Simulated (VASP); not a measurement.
Crystal: Be3Te2Se.

```
Be Te Se
1.0
     2.81003   -4.69943    0.00000
     2.81003    4.69943    0.00000
     0.00000    0.00000    4.39386
Be Te Se
3 2 1
Direct
  0.16107 0.83893 0.00000
  0.83893 0.16107 0.00000
  0.00000 0.00000 0.50000
  0.00000 0.50000 0.50000
  0.50000 0.00000 0.50000
  0.50000 0.50000 0.00000
```

The cell was generated, and may not be a known phase.

```yaml
Program: VASP 6.6.1
Task: relaxation of cell and atoms
Functional: PBE
Potentials_or_basis: VASP PAW PBE potentials, release 64 (Be, Te, Se)
Cutoff: 600 eV
k_mesh: 3 × 3 × 3
Occupations: gaussian, width 0.15 eV
Spin: no spin polarisation
```

At the start: pressure 0.2 GPa; volume 19.34 Å³/atom.

Q: Where does the relaxation end?

A: Over 14 steps the energy falls by 499.4 meV/atom and the volume is 18.49 Å³/atom (-4.4 %); space group Cmmm (No. 65, to 0.1 Å) before and after.

Step by step:
```csv
step,energy change (eV),largest force (eV/Å),pressure (GPa),volume (Å³)
1,0.0000,1.0129,0.21,116.05
2,-0.5546,0.9454,-1.08,116.32
3,-2.0136,0.2190,-3.50,115.50
4,-0.2511,10.9240,7.58,107.45
5,-2.3440,0.0866,-3.25,114.56
6,-2.5381,1.5188,-1.63,112.53
7,-2.5434,1.0563,-2.21,113.08
8,-2.7495,1.3028,3.31,104.84
9,-2.7663,1.2612,1.86,106.63
10,-2.9352,0.1916,-0.34,109.64
11,-2.9371,0.0950,-0.64,110.19
12,-2.9766,0.0607,0.50,108.58
13,-2.9813,0.0243,1.14,107.80
14,-2.9965,0.0515,-0.40,110.92
```

Final structure:
```
Be Te Se
1.0
     3.92440   -3.49721    0.00000
     3.92440    3.49721    0.00000
     0.00000    0.00000    4.04112
Be Te Se
3 2 1
Direct
  0.17064 0.82936 0.00000
  0.82936 0.17064 0.00000
  0.00000 0.00000 0.50000
  0.00000 0.50000 0.50000
  0.50000 0.00000 0.50000
  0.50000 0.50000 0.00000
```

Caveat: the k points lie up to 0.52 Å⁻¹ apart in the final cell, too coarse for converged energies and pressures of a metal; the relaxation stopped at a loose force limit of 0.08 eV/Å, so its end isn't a converged minimum.

The PBE cell relaxation behind this (6 atoms in its input) took 4.7 min of wall time on one MPI rank of Intel Xeon 8481C. The command was `mpirun -np 1 vasp_std > vasp.out`. The host was shared with other jobs.
